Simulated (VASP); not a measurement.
# CdTe (F-43m) in VASP: a series of runs

The runs below take CdTe through relaxation of cell and atoms, single point, with LDA.

Program: VASP 6.6.1. These are calculated values, not measurements. Logs are shortened: lines on timing, memory, paths and dates and some standing lists are left out, and cuts for length are marked.

## Step 1: The cell of the first run

It takes space group F-43m (No. 216, cubic). The conventional cell has a = 6.481 Å, b = 6.481 Å, c = 6.481 Å, α = 90.00°, β = 90.00°, γ = 90.00°. Cd (site symmetry -43m) has 4 Te at 2.81 Å within 3.7 Å. Within 3.7 Å of Te (site symmetry -43m) lie 4 Cd at 2.81 Å.

## Step 2: Relaxation of cell and atoms, LDA

Contents of INCAR:

```
SYSTEM = CdTe
  ALGO = Normal
  EDIFF = 1E-7
  EDIFFG = -0.002
  ENCUT = 500
  GGA = CA
  GGA_COMPAT = .FALSE.
  IBRION = 2
  ISIF = 3
  ISMEAR = 0
  LASPH = .TRUE.
  LCHARG = .FALSE.
  LREAL = .FALSE.
  LWAVE = .FALSE.
  NELM = 120
  NELMIN = 4
  NSW = 100
  PREC = Accurate
  SIGMA = 0.02
```

Contents of KPOINTS:

```
k-points
0
G
  10 10 10
  0 0 0
```

Contents of POSCAR:

```
CdTe
1.0
    0.0000000000      3.2405000000      3.2405000000
    3.2405000000      0.0000000000      3.2405000000
    3.2405000000      3.2405000000      0.0000000000
Cd Te
1 1
Direct
    0.0000000000      0.0000000000      0.0000000000
    0.2500000000      0.2500000000      0.2500000000
```

Potentials or basis: VASP PAW LDA potentials, release 64 (Cd, Te).

The run is started by

```bash
$ cat potpaw_LDA.64/Cd/POTCAR potpaw_LDA.64/Te/POTCAR > POTCAR
$ mpirun -np 1 vasp_std > vasp.out
```

OUTCAR:

```text
SYSTEM = CdTe
   EDIFF = 1E-7
   EDIFFG = -0.002
   ENCUT = 500
   GGA = CA
   IBRION = 2
   ISIF = 3
   ISMEAR = 0
   LASPH = .TRUE.
   LREAL = .FALSE.
   NELM = 120
   NELMIN = 4
   NSW = 100
   PREC = Accurate

 ion  position               nearest neighbor table
   1  0.000  0.000  0.000-   2 2.81   2 2.81   2 2.81   2 2.81
   2  0.250  0.250  0.250-   1 2.81   1 2.81   1 2.81   1 2.81

  LATTYP: Found a face centered cubic cell.
 ALAT       =     6.4810000000

  Lattice vectors:

 A1 = (   0.0000000000,   3.2405000000,   3.2405000000)
 A2 = (   3.2405000000,   0.0000000000,   3.2405000000)
 A3 = (   3.2405000000,   3.2405000000,   0.0000000000)

Analysis of symmetry for initial positions (statically):
=====================================================================
 Subroutine PRICEL returns:
 Original cell was already a primitive cell.

 Routine SETGRP: Setting up the symmetry group for a
 face centered cubic supercell.

 Subroutine GETGRP returns: Found 24 space group operations
 (whereof 24 operations were pure point group operations)
 out of a pool of 48 trial point group operations.

The static configuration has the point symmetry T_d .

Analysis of symmetry for dynamics (positions and initial velocities):
=====================================================================
 Subroutine PRICEL returns:
 Original cell was already a primitive cell.

 Routine SETGRP: Setting up the symmetry group for a
 face centered cubic supercell.

 Subroutine GETGRP returns: Found 24 space group operations
 (whereof 24 operations were pure point group operations)
 out of a pool of 48 trial point group operations.

The dynamic configuration has the point symmetry T_d .

 Subroutine INISYM returns: Found 24 space group operations
 (whereof 24 operations are pure point group operations),
 and found     1 'primitive' translations

----------------------------------------------------------------------------------------

                                     Primitive cell

  volume of cell :      68.0559

  direct lattice vectors                    reciprocal lattice vectors
     0.000000000  3.240500000  3.240500000    -0.154297176  0.154297176  0.154297176
     3.240500000  0.000000000  3.240500000     0.154297176 -0.154297176  0.154297176
     3.240500000  3.240500000  0.000000000     0.154297176  0.154297176 -0.154297176

  length of vectors
     4.582759049  4.582759049  4.582759049     0.267250549  0.267250549  0.267250549

  position of ions in fractional coordinates (direct lattice)
     0.000000000  0.000000000  0.000000000
     0.250000000  0.250000000  0.250000000

  ion indices of the primitive-cell ions
   primitive index   ion index
                 1           1
                 2           2

----------------------------------------------------------------------------------------

 KPOINTS: k-points

Automatic generation of k-mesh.
 Grid dimensions read from file:
 generate k-points for:   10   10   10

 Generating k-lattice:

  Cartesian coordinates                     Fractional coordinates (reciprocal lattice)
    -0.015429718  0.015429718  0.015429718     0.100000000  0.000000000  0.000000000
     0.015429718 -0.015429718  0.015429718     0.000000000  0.100000000  0.000000000
     0.015429718  0.015429718 -0.015429718     0.000000000  0.000000000  0.100000000

  Length of vectors
     0.026725055  0.026725055  0.026725055

  Shift w.r.t. Gamma in fractional coordinates (k-lattice)
     0.000000000  0.000000000  0.000000000

 Subroutine IBZKPT returns following result:
 ===========================================

 Found     47 irreducible k-points:

 Following reciprocal coordinates:
            Coordinates               Weight
  0.000000  0.000000  0.000000      1.000000
  0.100000  0.000000  0.000000      8.000000
  0.200000  0.000000  0.000000      8.000000
  0.300000  0.000000  0.000000      8.000000
  0.400000  0.000000  0.000000      8.000000
  0.500000  0.000000  0.000000      4.000000
[... 16 lines left out ...]
  0.300000  0.300000  0.000000      6.000000
  0.400000  0.300000  0.000000     24.000000
 [... further k-points ...]
   k-points           NKPTS =     47   k-points in BZ     NKDIM =     47   number of bands    NBANDS=     13
   number of dos      NEDOS =    301   number of ions     NIONS =      2
   total plane-waves  NPLWV =  46656
   dimension x,y,z NGX =    36 NGY =   36 NGZ =   36
   dimension x,y,z NGXF=    72 NGYF=   72 NGZF=   72
   ions per type =               1   1
   NGX,Y,Z   is equivalent  to a cutoff of  13.06, 13.06, 13.06 a.u.
   NGXF,Y,Z  is equivalent  to a cutoff of  26.12, 26.12, 26.12 a.u.
 SYSTEM =  CdTe
   PREC   = accura    normal or accurate (medium, high low for compatibility)
   ISTART =      0    job   : 0-new  1-cont  2-samecut
   ICHARG =      2    charge: 1-file 2-atom 10-const
   ISPIN  =      1    spin polarized calculation?
   LNONCOLLINEAR =      F non collinear calculations
   LSORBIT =      F    spin-orbit coupling
   LASPH  =      T    aspherical Exc in radial PAW
   ENCUT  =  500.0 eV  36.75 Ry    6.06 a.u.   8.36  8.36  8.36*2*pi/ulx,y,z
   NELM   =    120;   NELMIN=  4; NELMDL= -5     # of ELM steps
   EDIFF  = 0.1E-06   stopping-criterion for ELM
   LREAL  =      F    real-space projection
   EDIFFG = -.2E-02   stopping-criterion for IOM
   NSW    =    100    number of steps for IOM
   IBRION =      2    ionic relax: 0-MD 1-quasi-New 2-CG
   NFREE  =      1    steps in history (QN), initial steepest desc. (CG)
   ISIF   =      3    stress and relaxation
   ISYM   =      2    0-nonsym 1-usesym 2-fastsym
   POTIM  = 0.5000    time-step for ionic-motion
   TEBEG  =    0.0;   TEEND  =   0.0 temperature during run
   PSTRESS=    0.0 pullay stress
   NELECT =      18.0000    total number of electrons
   NUPDOWN=      -1.0000    fix difference up-down
   EMIN   =  10.00;   EMAX   =-10.00  energy-range for DOS
   EFERMI =   0.00;   METHOD = LEGACY
   ISMEAR =     0;   SIGMA  =   0.02  broadening in eV -4-tet -1-fermi 0-gaus
   EFERMI_NEDOS =   21; number of points for ismear=-14 and -15
   IALGO  =     38    algorithm
   IMIX   =      4    mixing-type and parameters
     AMIX     =   0.40;   BMIX     =  1.00
     AMIX_MAG =   1.60;   BMIX_MAG =  1.00
  volume/ion in A,a.u.               =      34.03       229.63
  Fermi-wavevector in a.u.,A,eV,Ry     =   1.050857  1.985832 15.024921  1.104301
  Thomas-Fermi vector in A             =   2.185877
   LORBIT       =      0    0 simple, 1 ext, 2 COOP (PROOUT), +10 PAW based schemes
   GGA     = CA    functional components
   LHFCALC =     F    Hartree Fock is set to
   AEXX    =    0.0000 exact exchange contribution
   IVDW    =     0    specifies the selected vdW correction
   LEPSILON=     F    determine dielectric tensor
   LRPA    =     F    only Hartree local field effects (RPA)
 conjugate gradient relaxation of ions
 non-spin polarized calculation
 Gauss-broadening in eV      SIGMA  =   0.02
  energy-cutoff  :      500.00
  volume of cell :       68.06
 maximum number of plane-waves:      1759
 NGX is ok and might be reduce to    36

--------------------------------------- Ionic step        1  -------------------------------------------

 number of electron      17.9999996 magnetization

 Free energy of the ion-electron system (eV)
  ---------------------------------------------------
  ext. energy  EPLUGINS =         0.00000000
  ---------------------------------------------------
  free energy    TOTEN  =        -6.04504120 eV

  energy without entropy =       -6.04504120  energy(sigma->0) =       -6.04504120

------------------------ aborting loop because EDIFF is reached ----------------------------------------

  FORCE on cell =-STRESS in cart. coord.  units (eV):
  Direction    XX          YY          ZZ          XY          YZ          ZX
  --------------------------------------------------------------------------------------
  -------------------------------------------------------------------------------------
  Total       -0.5125352     -0.5125352     -0.5125352     -0.0000000      0.0000000      0.0000000
  in kB      -12.0661348    -12.0661348    -12.0661348     -0.0000000      0.0000000      0.0000000
  external PRESSURE =     -12.0661348 kB  Pullay stress =       0.0000000 kB
[... 57 lines left out ...]
  energy  without entropy=       -6.0513508282  energy(sigma->0) =       -6.05135083

--------------------------------------- Ionic step        3  -------------------------------------------

 number of electron      17.9999994 magnetization

 Free energy of the ion-electron system (eV)
  ---------------------------------------------------
  ext. energy  EPLUGINS =         0.00000000
  ---------------------------------------------------
  free energy    TOTEN  =        -6.05221473 eV

  energy without entropy =       -6.05221473  energy(sigma->0) =       -6.05221473

 E-fermi :   2.5604     XC(G=0):  -9.0672

 val. band max:        2.4148728740   @ k =   0.0000   0.0000   0.0000
 cond. band min:       3.0523827086   @ k =   0.0000   0.0000   0.0000
 fundamental gap:      0.6375098346
 Fermi energy:         2.5603759606

 k-point     1 :       0.0000    0.0000    0.0000
  band No.  band energies     occupation
      1      -8.9887      2.00000
      2      -5.9762      2.00000
      3      -5.9762      2.00000
      4      -5.9762      2.00000
      5      -5.6908      2.00000
      6      -5.6908      2.00000
      7       2.4149      2.00000
      8       2.4149      2.00000
      9       2.4149      2.00000
     10       3.0524      0.00000
     11       6.8972      0.00000
     12       6.8972      0.00000
     13       6.8972      0.00000
[... 353 lines left out ...]
 k-point    24 :       0.4000    0.3000    0.0000
  band No.  band energies     occupation
      1      -8.5317      2.00000
      2      -5.8519      2.00000
      3      -5.8409      2.00000
      4      -5.7811      2.00000
      5      -5.6663      2.00000
      6      -5.4311      2.00000
      7      -1.4307      2.00000
      8       0.5975      2.00000
      9       0.7904      2.00000
     10       5.1158      0.00000
     11       5.6180      0.00000
     12       9.0723      0.00000
     13       9.8228      0.00000

 [... further k-points ...]
[... 5 lines left out ...]
  --------------------------------------------------------------------------------------
  -------------------------------------------------------------------------------------
  Total        0.0004324      0.0004324      0.0004324     -0.0000000      0.0000000      0.0000000
  in kB        0.0104662      0.0104662      0.0104662     -0.0000000      0.0000000      0.0000000
  external PRESSURE =       0.0104662 kB  Pullay stress =       0.0000000 kB
[... 17 lines left out ...]
  FREE ENERGIE OF THE ION-ELECTRON SYSTEM (eV)
  ---------------------------------------------------
  free  energy   TOTEN  =        -6.0522147299 eV

  energy  without entropy=       -6.0522147299  energy(sigma->0) =       -6.05221473

 reached required accuracy - stopping structural energy minimisation
```

Run time: 43 s. Hardware: 1 thread of Intel Xeon 8481C, shared host; peak memory 0.21 GiB.

Results:

```yaml
Free_energy: -6.0522 eV
Relaxed_volume: 33.10 Å³/atom
Relaxed_cell: a = 4.541 Å, b = 4.541 Å, c = 4.541 Å, α = 60.00°, β = 60.00°, γ = 60.00°
Space_group_after_relaxing_to_0.1_Å: F-43m (No. 216)
Energy_gained_by_relaxing: 3.6 meV/atom
Ionic_steps: 3
Pressure_after_relaxing: 0.0 GPa
Band_gap_on_the_k_mesh: 0.64 eV
```

The path:
| step | energy change (eV) | largest force (eV/Å) | pressure (GPa) | volume (Å³) |
| --- | --- | --- | --- | --- |
| 1 | 0.0000 | 0.0000 | -1.21 | 68.06 |
| 2 | -0.0063 | 0.0000 | 0.45 | 65.56 |
| 3 | -0.0072 | 0.0000 | 0.00 | 66.19 |

Final structure:
```yaml
crystal:
  lattice:
    - [0.00000, 3.21063, 3.21063]
    - [3.21063, 0.00000, 3.21063]
    - [3.21063, 3.21063, 0.00000]
  atoms:
    - { symbol: Cd, position: [0.00000, 0.00000, 0.00000] }
    - { symbol: Te, position: [0.25000, 0.25000, 0.25000] }
```

Levels at points of the mesh, in eV from the valence-band top:
| k point | band 7 | band 8 | band 9 | band 10 | band 11 | band 12 |
| --- | --- | --- | --- | --- | --- | --- |
| (0.00, 0.00, 0.00) | 0.00 | 0.00 | 0.00 | 0.64 | 4.48 | 4.48 |
| (0.50, 0.00, 0.00) | -4.66 | -0.83 | -0.83 | 1.69 | 5.08 | 5.08 |
| (0.50, 0.50, 0.00) | -4.52 | -1.99 | -1.99 | 2.38 | 2.55 | 8.79 |

Caveat: semilocal functionals underestimate gaps, and a narrow one can read as zero; spin-orbit coupling is left out, which moves the levels of the heavy elements.

## Step 3: Single point, LDA

This run uses another cell than the first one, of 32.91 Å³/atom.

Contents of INCAR:

```
PREC = Accurate ; ENCUT = 500
EDIFF = 1E-6 ; ISMEAR = 0
SIGMA = 0.02 ; LREAL = F
LASPH = T ; NELM = 120
ALGO = Normal ; ISIF = 2
LWAVE = F ; LCHARG = F
GGA = CA ; NBANDS = 16
GGA_COMPAT = F
```

Contents of KPOINTS:

```
Automatic mesh
0
Gamma
  10 10 10
```

Contents of POSCAR:

```
CdTe
1.0
    0.0000000000      3.2045869547      3.2045869547
    3.2045869547      0.0000000000      3.2045869547
    3.2045869547      3.2045869547      0.0000000000
Cd Te
1 1
Direct
    0.0000000000      0.0000000000      0.0000000000
    0.2500000000      0.2500000000      0.2500000000
```

Potentials or basis: VASP PAW LDA potentials, release 64 (Cd, Te).

The run is started by

```bash
$ cat potpaw_LDA.64/Cd/POTCAR potpaw_LDA.64/Te/POTCAR > POTCAR
$ mpirun -np 1 vasp_std > vasp.out
```

Run time: 48 s. Hardware: 1 thread of Intel Xeon 8481C, shared host; peak memory 0.2 GiB.

Results (log left out):

```yaml
Free_energy: -6.0519 eV
Pressure: 0.3 GPa
Band_gap_on_the_k_mesh: 0.66 eV
```

Levels at points of the mesh, in eV from the valence-band top:
```csv
k point,band 7,band 8,band 9,band 10,band 11,band 12
"(0.00, 0.00, 0.00)",0.00,0.00,0.00,0.66,4.48,4.48
"(0.50, 0.00, 0.00)",-4.69,-0.84,-0.84,1.69,5.08,5.08
"(0.50, 0.50, 0.00)",-4.54,-2.01,-2.01,2.37,2.54,8.82
```

Caveat: semilocal functionals underestimate gaps, and a narrow one can read as zero; spin-orbit coupling is left out, which moves the levels of the heavy elements.

## Step 4: Single point, LDA

This run uses another cell than the first one, of 32.91 Å³/atom.

Contents of INCAR:

```
SYSTEM = CdTe
  ALGO = Normal
  EDIFF = 1E-6
  ENCUT = 500
  GGA = CA
  GGA_COMPAT = .FALSE.
  ISIF = 2
  ISMEAR = 0
  LASPH = .TRUE.
  LCHARG = .FALSE.
  LREAL = .FALSE.
  LWAVE = .FALSE.
  NBANDS = 16
  NELM = 120
  PREC = Accurate
  SIGMA = 0.02
```

Contents of KPOINTS:

```
k-points
0
G
  8 8 8
  0 0 0
```

POSCAR is that of step 3.

The run is started by

```bash
$ cat potpaw_LDA.64/Cd/POTCAR potpaw_LDA.64/Te/POTCAR > POTCAR
$ mpirun -np 1 vasp_std > vasp.out
```

Run time: 13 s. Hardware: 1 thread of Intel Xeon 8481C, shared host; peak memory 0.19 GiB.

The run converged. Its results:

| Item | Value |
| --- | --- |
| Free energy | -6.0509 eV |
| Pressure | 0.3 GPa |
| Band gap on the k mesh | 0.65 eV |

Levels at points of the mesh, in eV from the valence-band top:
```
           k point  band 5  band 6  band 7  band 8  band 9  band 10  band 11  band 12  band 13  band 14
(0.00, 0.00, 0.00)   -8.12   -8.12    0.00    0.00    0.00     0.65     4.48     4.48     4.48     7.26
(0.50, 0.00, 0.00)   -8.11   -7.75   -4.69   -0.84   -0.84     1.69     5.08     5.08     6.88     8.58
(0.50, 0.50, 0.00)   -8.09   -7.60   -4.54   -2.01   -2.01     2.37     2.54     8.82     9.15     9.15
```

Caveat: semilocal functionals underestimate gaps, and a narrow one can read as zero; spin-orbit coupling is left out, which moves the levels of the heavy elements.

## Step 5: The runs side by side

```csv
task,cell,k mesh,gap on the mesh (eV),pressure (GPa)
relaxation of cell and atoms,"relaxed from a = 4.583 Å, angles 60.0°, 2 atoms",10 × 10 × 10,0.64,0.0
single point,"a = 4.532 Å, angles 60.0°, 2 atoms",10 × 10 × 10,0.66,0.3
single point,"a = 4.532 Å, angles 60.0°, 2 atoms",8 × 8 × 8,0.65,0.3
```

Alike in all rows: level LDA; potentials or basis VASP PAW LDA potentials, release 64 (Cd, Te); no spin polarisation; cutoff (eV) 500; smearing gaussian 0.02 eV.

Caveats: semilocal functionals underestimate gaps, and a narrow one can read as zero; spin-orbit coupling is left out, which moves the levels of the heavy elements.

Absolute energies hang on the potentials; compare differences alone.
